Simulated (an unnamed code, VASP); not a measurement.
**One calculation of Si9O16, two programs**

```
Si O
1.0
    -4.17970   -4.17970    0.00000
     4.17970   -4.17970    0.00000
     0.00000    0.00000    5.33380
Si O
9 16
Direct
  0.49784 0.48258 0.01061
  0.97846 0.51689 0.23801
  0.51459 0.46986 0.51750
  0.98095 0.54494 0.75895
  0.00480 0.01879 0.98996
  0.50987 0.97108 0.25313
  0.97418 0.00776 0.45834
  0.52554 0.97088 0.77132
  0.22695 0.24596 0.54460
  0.19116 0.51687 0.00494
  0.93773 0.21890 0.20172
  0.79706 0.54481 0.00038
  0.01053 0.82084 0.23389
  0.14267 0.53801 0.49252
  0.01551 0.24101 0.78366
  0.79142 0.51115 0.50338
  0.00399 0.83551 0.74240
  0.70268 0.95311 0.01055
  0.49005 0.67212 0.26355
  0.31142 0.99313 0.00781
  0.52218 0.27935 0.23802
  0.70463 0.98169 0.50188
  0.49242 0.66938 0.75969
  0.35021 0.96972 0.52738
  0.56861 0.27248 0.79743
```

Alike in both runs: functional LDA; k mesh 2 × 2 × 2; occupations fermi-dirac, width 0.05 eV; no spin polarisation.

The unnamed code relaxed the structure, and its values are those at the end. VASP's run is a single point on that final structure, the one shown.

```csv
,VASP,unnamed code
version,VASP 6.6.1,unnamed code
potentials or method,"VASP PAW LDA potentials, release 64 (Si, O_h)","scalar-relativistic, plane waves, PAW"
plane-wave cutoff (eV),1000,420
valence electrons in the cell,132,132
```

```csv
,VASP,unnamed code,unnamed code less VASP
rms of the force components (eV/Å),0.016,0.004,-0.0120
```

The unnamed code warns that its potentials were made for another functional, while VASP's fit it. LDA's correlation is that of Perdew and Zunger in VASP and of Perdew and Wang (1992) in the unnamed code.

The k mesh is coarse, so the values compare programs but aren't converged.

Run times:

- unnamed code: 114 s of wall time on 1 thread of an Arm Neoverse V2, started by `dft run input.yaml --threads 1 --pin off --max-ram 3072MiB --backend cpu --events-out ev --progress --plain --runs-dir out`.

Each time is that of a single run on a shared host, so it is rough. The unnamed code's time covers its whole relaxation, of 21 steps. The unnamed code was a development build.
